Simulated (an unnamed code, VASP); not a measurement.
## One calculation of GaP, two programs

```
Ga P
1.0
     3.88121    0.00000    0.00000
    -1.94060    3.36122    0.00000
     0.00000    0.00000   18.29361
Ga P
2 2
Direct
  0.33333 0.66667 0.26768
  0.33333 0.66667 0.57144
  0.66667 0.33333 0.24599
  0.66667 0.33333 0.54974
```

Alike in both runs: task single point; functional PBE; dispersion D3(BJ); k mesh 9 × 9 × 1; occupations gaussian, width 0.05 eV; no spin polarisation.

```csv
,VASP,unnamed code
version,VASP 6.6.1,unnamed code
potentials or method,"VASP PAW PBE potentials, release 64 (Ga_d, P), cutoff 400 eV","scalar-relativistic, plane waves, PAW"
valence electrons in the cell,36,36
```

The unnamed code gave:

| Item | Value |
| --- | --- |
| gap on the k mesh at the Fermi level (eV) | 0.95 |
| least direct gap on the mesh (eV) | 1.37 |
| rms of the force components (eV/Å) | 0.013 |

Problem. What did VASP give for the same quantities?

Solution. gap on the k mesh at the Fermi level (eV): 0.97; least direct gap on the mesh (eV): 1.38; rms of the force components (eV/Å): 0.014.

Run times:

|  | VASP | unnamed code |
| --- | --- | --- |
| wall time | not given | 14 s |
| run on | 1 core | 1 thread |
| processor | AMD EPYC 7R43 (Zen 3) | Arm Neoverse N1 |
| launch command | `mpirun -np 1 vasp_std > vasp.out` | `dft run input.yaml --threads 1 --pin off --max-ram 3072MiB --backend cpu --events-out ev --progress --plain --runs-dir out` |

Each time is that of a single run on a host shared with other jobs, which can slow it. A run may also have computed things that aren't shown. The unnamed code was a development build. These times show the scale of the cost.
